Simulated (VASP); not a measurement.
Crystal: CdS.

```
Cd S
1.0
     4.15000    0.00000    0.00000
    -2.07500    3.59401    0.00000
     0.00000    0.00000    6.73700
Cd S
2 2
Cartesian
  0.0000 2.3960 0.0000
  2.0750 1.1980 3.3685
  0.0000 2.3960 2.5264
  2.0750 1.1980 5.8949
```

Program: VASP 6.6.1. Alike in all runs: task single point; potentials or basis VASP PAW PBE potentials, release 64 (Cd, S); no spin polarisation; cell as given; k mesh 3 × 3 × 2; smearing fermi-dirac 0.02 eV.

Q: Order these runs on this cell by their band gap on the k mesh, lowest first.
A. level B3LYP; cutoff (eV) 400; grid for exact exchange (PRECFOCK) Normal; share of exact exchange 0.2
B. level r2SCANh; cutoff (eV) 440; grid for exact exchange (PRECFOCK) Normal; share of exact exchange 0.1
C. level PBE; cutoff (eV) 500

A: C (1.18 eV), B (2.28 eV), A (2.58 eV).

Caveats: all runs use coarse meshes.

Time and hardware: 3 timed runs behind this (inputs of 4 atoms) took 18 s to 7.8 min of wall time each, on one MPI rank of Intel Xeon 8481C. The hosts were shared with other jobs.
